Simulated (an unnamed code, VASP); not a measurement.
# Two plane-wave programs on HfSnO4

The input INCAR:

```
  PREC = Accurate
  ENCUT = 520
  EDIFF = 1E-6
  ISMEAR = 0
  SIGMA = 0.1
  LREAL = F
  LASPH = T
  NELM = 100
  ALGO = Normal
  ISIF = 2
  LWAVE = F
  LCHARG = T
  GGA = PE
  LELF = T
  LVHAR = T
  NBANDS = 60
```

The input KPOINTS:

```
regular mesh
0
Gamma
  4 4 2
```

File POSCAR:

```
HfSnO4
1.0
    0.0000000000      0.0000000000      3.2276659367
    3.4289355522     -3.4552256231      0.0000000000
    6.8578711044      6.9104512462      0.0000000000
Hf Sn O
2 2 8
Direct
    0.0000000000      0.0000000000      0.0000000000
    0.0000000000      0.0000000000      0.5000000000
    0.5000000000      0.5000000000      0.2500000000
    0.5000000000      0.5000000000      0.7500000000
    0.5000000000      0.1943675013      0.0971837506
    0.5000000000      0.1943675013      0.5971837506
    0.0000000000      0.6943464203      0.1528267898
    0.0000000000      0.6943464203      0.6528267898
    0.0000000000      0.3056535797      0.3471732102
    0.0000000000      0.3056535797      0.8471732102
    0.5000000000      0.8056324987      0.4028162493
    0.5000000000      0.8056324987      0.9028162494
```

Input for the unnamed code:

```yaml
crystal:
  lattice:
    - [0.0, 0.0, 3.2276659367]
    - [3.4289355522, -3.4552256231, 0.0]
    - [6.8578711044, 6.9104512462, 0.0]
  atoms:
    - { symbol: Hf, position: [0.0, 0.0, 0.0] }
    - { symbol: Hf, position: [0.0, 0.0, 0.5] }
    - { symbol: Sn, position: [0.5, 0.5, 0.25] }
    - { symbol: Sn, position: [0.5, 0.5, 0.75] }
    - { symbol: O, position: [0.5, 0.1943675013, 0.0971837506] }
    - { symbol: O, position: [0.5, 0.1943675013, 0.5971837506] }
    - { symbol: O, position: [0.0, 0.6943464203, 0.1528267898] }
    - { symbol: O, position: [0.0, 0.6943464203, 0.6528267898] }
    - { symbol: O, position: [0.0, 0.3056535797, 0.3471732102] }
    - { symbol: O, position: [0.0, 0.3056535797, 0.8471732102] }
    - { symbol: O, position: [0.5, 0.8056324987, 0.4028162493] }
    - { symbol: O, position: [0.5, 0.8056324987, 0.9028162494] }
basis:
  ecutwfc: 420
kpoints:
  mp_grid: { grid: [4, 4, 2] }
hamiltonian:
  xc: pbe
scf:
  occupations: { method: gaussian, width: 0.1 }
  lower_state_search: "off"
output:
  forces: true
  stress: true
  eigenvalues: true
```

Alike in both runs: task single point; functional PBE; k mesh 4 × 4 × 2; occupations gaussian, width 0.1 eV; no spin polarisation.

```csv
,VASP,unnamed code
version,VASP 6.6.1,unnamed code
potentials or method,"VASP PAW PBE potentials, release 64 (Hf_pv, Sn_d, O), cutoff 520 eV","scalar-relativistic, plane waves, PAW"
valence electrons in the cell,96,128
```

```tsv
	VASP	unnamed code	unnamed code less VASP
gap on the k mesh at the Fermi level (eV)	2.13	2.16	+0.028
least direct gap on the mesh (eV)	2.13	2.16	+0.028
pressure (GPa)	-1.1	0.0	+1.11
traceless stress, the component that is largest in VASP (GPa)	0.21	-0.03	-0.243
rms of the force components (eV/Å)	0.098	0.002	-0.0958
```

Atom by atom the forces differ by 0.097 eV/Å (rms over components). With one functional, cell and mesh, what is left measures potentials, basis and numerics. VASP's potentials hold 96 valence electrons a cell and the unnamed code's 128, so a difference there can come from the potentials and not from the codes.

The k mesh is coarse, so the values compare programs but aren't converged. Spin-orbit coupling is off throughout.

Time and hardware:

|  | unnamed code | VASP |
| --- | --- | --- |
| wall time | 4.7 s | not given |
| run on | 1 thread | 1 core |
| processor | AMD EPYC 9R45 (Zen 5) | Intel Xeon 8259CL |
| launch command | `dft run input.yaml --threads 1 --pin off --max-ram 2560MiB --backend cpu --events-out ev --progress --plain --runs-dir out` | `mpirun -np 1 vasp_std > vasp.out` |

Each time is that of a single run on a shared host, so it is rough. A time includes anything else that the run computed. The unnamed code was a development build.
